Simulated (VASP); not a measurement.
Set up this calculation in VASP 6.6.1, as the native input.

| Quantity | Value |
| --- | --- |
| Task | single point |
| Functional | PBE |
| Potentials or basis | VASP PAW PBE potentials, release 64 (Ru_pv) |
| Cutoff | 500 eV |
| k mesh | 18 × 18 × 10 |
| Occupations | tetrahedron |
| Spin | no spin polarisation |
| Dipole correction | no |
| Further INCAR settings | ALGO = Normal; EDIFF = 1e-06; NBANDS = 21 |

The structure of Ru lies in POSCAR:

```
Ru
1.0
    2.7199966805      0.0000000000      0.0000000000
   -1.3599983403      2.3555862235      0.0000000000
    0.0000000000      0.0000000000      4.2967708189
Ru
2
Direct
    0.3333333333      0.6666666667      0.2500000000
    0.6666666667      0.3333333333      0.7500000000
```

One way to write it, as run:

INCAR

```
PREC = Accurate ; ENCUT = 500
EDIFF = 1E-6 ; ISMEAR = -5
SIGMA = 0.1 ; LREAL = F
LASPH = T ; NELM = 120
ALGO = Normal ; ISIF = 2
LWAVE = F ; LCHARG = F
GGA = PE ; NBANDS = 21
GGA_COMPAT = F
```

KPOINTS

```
regular mesh
0
Gamma
  18 18 10
```

Potentials or basis: VASP PAW PBE potentials, release 64 (Ru_pv).

Command:

```bash
$ cat potpaw_PBE.64/Ru_pv/POTCAR > POTCAR
$ mpirun -np 1 vasp_std > vasp.out
```

Results of the run:

```
Pressure               : -0.1 GPa
Band gap on the k mesh : zero (bands 14 and 15 overlap by 3.07 eV)
```

Caveat: tetrahedron occupations give inexact forces and stress in metals.

It took 2 min on 1 thread of Intel Xeon 8481C, with other jobs on the host, peak memory 0.22 GiB.
